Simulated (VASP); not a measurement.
Input of a VASP 6.6.1 run:

POSCAR

```
CdPbS3
1.0
    3.3690834662      1.9451412445      5.9926512775
   -3.3690834662      1.9451412445      5.9926512775
    0.0000000000     -3.8902824939      5.9926512759
Cd Pb S
2 2 6
Direct
    0.7003023779      0.7003023779      0.7003023779
    0.2003023779      0.2003023779      0.2003023779
    0.9855930921      0.9855930921      0.9855930921
    0.4855930921      0.4855930921      0.4855930921
    0.7997231338      0.3925896946      0.0932927016
    0.0932927016      0.7997231338      0.3925896946
    0.3925896946      0.0932927016      0.7997231338
    0.8925896946      0.2997231338      0.5932927016
    0.2997231338      0.5932927016      0.8925896946
    0.5932927016      0.8925896946      0.2997231338
```

The input INCAR.step1:

```
SYSTEM = CdPbS3
ALGO = Normal
EDIFF = 1E-5
ENCUT = 550
GGA = PE
GGA_COMPAT = .False.
ISMEAR = -1
LASPH = .True.
LCHARG = .False.
LREAL = .False.
LWAVE = .True.
NBANDS = 55
NELM = 120
PREC = Accurate
SIGMA = 0.03
```

Contents of INCAR.step2:

```
SYSTEM = CdPbS3
ALGO = Normal
BPARAM = 11.95
CPARAM = 0.0093
EDIFF = 1E-6
ENCUT = 550
GGA_COMPAT = .False.
ISIF = 2
ISMEAR = -1
ISTART = 1
IVDW_NL = 2
LASPH = .True.
LCHARG = .True.
LELF = .True.
LMIXTAU = .True.
LREAL = .False.
LUSE_VDW = .True.
LVHAR = .True.
LWAVE = .False.
METAGGA = R2SCAN
NBANDS = 55
NELM = 120
PREC = Accurate
SIGMA = 0.03
```

KPOINTS

```
k-points
0
Gamma
  4 4 4
  0 0 0
```

Potentials or basis: VASP PAW PBE potentials, release 64 (Cd, Pb_d, S).

Launch:

```console
$ cat potpaw_PBE.64/Cd/POTCAR potpaw_PBE.64/Pb_d/POTCAR potpaw_PBE.64/S/POTCAR > POTCAR
$ cp INCAR.step1 INCAR
$ mpirun -np 1 vasp_std > vasp.out
$ cp INCAR.step2 INCAR
$ mpirun -np 1 vasp_std > vasp.out
```

Question: Predict the largest force.

Answer: 0.022 eV/Å.

Question: What does it give for the band gap on the k mesh?

Answer: Zero (filled and empty bands touch).

Question: Estimate the pressure.

Answer: 0.3 GPa.

Forces on the atoms (eV/Å):
```
Cd   0.000  0.000  0.011
Cd   0.000  0.000  0.011
Pb   0.000  0.000 -0.022
Pb   0.000  0.000 -0.022
S   -0.001 -0.022  0.004
S    0.019  0.010  0.004
S   -0.018  0.012  0.004
S    0.001 -0.022  0.004
S   -0.019  0.010  0.004
S    0.018  0.012  0.004
```

Caveat: semilocal functionals underestimate gaps, and a narrow one can read as zero; the PAW data sets were made with another functional, which shifts forces and pressure a little; spin-orbit coupling is left out, which moves the levels of the heavy elements.

Run time: the VASP run behind this (10 atoms in its input) took 28 min on one MPI rank of virtual AMD Turin. The host was shared with other jobs, which can slow a run.
